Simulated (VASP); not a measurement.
## Al7N: relaxation of cell and atoms with PBE

Crystal: Al7N.

```
Al N
1.0
     0.00000    3.84464    3.84464
     3.84464    0.00000    3.84464
     3.84464    3.84464    0.00000
Al N
7 1
Cartesian
  0.0000 0.0000 0.0000
  1.9223 0.0000 1.9223
  0.0000 1.9223 1.9223
  3.8446 1.9223 1.9223
  1.9223 3.8446 1.9223
  1.9223 1.9223 0.0000
  1.9223 1.9223 3.8446
  3.8446 3.8446 3.8446
```

The cell was generated, and may not be a known phase.

- Program: VASP 6.6.1
- Task: relaxation of cell and atoms
- Functional: PBE
- Potentials or basis: VASP PAW PBE potentials, release 64 (Al, N)
- Cutoff: 600 eV
- k mesh: 4 × 4 × 4
- Occupations: gaussian, width 0.2 eV
- Spin: no spin polarisation
- Dipole correction: no
- Further INCAR settings: ALGO = Normal; EDIFF = 1e-07; IBRION = 2; EDIFFG = -0.08; NSW = 36; ISIF = 3

- Relaxed volume: 15.34 Å³/atom
- Relaxed cell: a = 5.579 Å, b = 5.579 Å, c = 5.579 Å, α = 60.00°, β = 60.00°, γ = 60.00°
- Space group after relaxing (to 0.1 Å): Fm-3m (No. 225)
- Energy gained by relaxing: 26.4 meV/atom
- Ionic steps: 3
- Pressure after relaxing: 0.0 GPa
- Band gap on the k mesh: zero (bands 13 and 14 overlap by 1.52 eV)

The path:
| step | energy change (eV) | largest force (eV/Å) | pressure (GPa) | volume (Å³) |
| --- | --- | --- | --- | --- |
| 1 | 0.0000 | 0.0000 | 7.93 | 113.66 |
| 2 | -0.1939 | 0.0000 | -1.88 | 125.62 |
| 3 | -0.2109 | 0.0000 | 0.02 | 122.76 |

Final structure:
```cif
data_structure
_symmetry_space_group_name_H-M 'P 1'
_symmetry_Int_Tables_number 1
_cell_length_a 5.5785
_cell_length_b 5.5785
_cell_length_c 5.5785
_cell_angle_alpha 60.000
_cell_angle_beta 60.000
_cell_angle_gamma 60.000
_cell_volume 122.76
loop_
_atom_site_label
_atom_site_type_symbol
_atom_site_fract_x
_atom_site_fract_y
_atom_site_fract_z
_atom_site_occupancy
Al1 Al 0.00000 0.00000 0.00000 1
Al2 Al 0.00000 0.50000 0.00000 1
Al3 Al 0.50000 0.00000 0.00000 1
Al4 Al 0.00000 0.50000 0.50000 1
Al5 Al 0.50000 0.00000 0.50000 1
Al6 Al 0.00000 0.00000 0.50000 1
Al7 Al 0.50000 0.50000 0.00000 1
N1 N 0.50000 0.50000 0.50000 1
```

Levels at points of the mesh, in eV from the Fermi level:
```
           k point  band 9  band 10  band 11  band 12  band 13  band 14  band 15  band 16  band 17  band 18
(0.00, 0.00, 0.00)   -4.28    -3.45    -3.45    -3.45    -2.77    -1.18    -1.18     1.76     1.76     1.76
(0.50, 0.00, 0.00)   -2.63    -2.34    -1.49    -1.49    -0.26    -0.26     1.47     1.68     1.74     1.74
(0.50, 0.50, 0.00)   -2.24    -2.02    -0.76    -0.76     0.34     0.66     1.24     1.64     1.80     1.80
```

It took 69 s on 1 thread of Intel(R) Xeon(R) Processor (Emerald Rapids), on a shared host, peak memory 0.33 GiB.
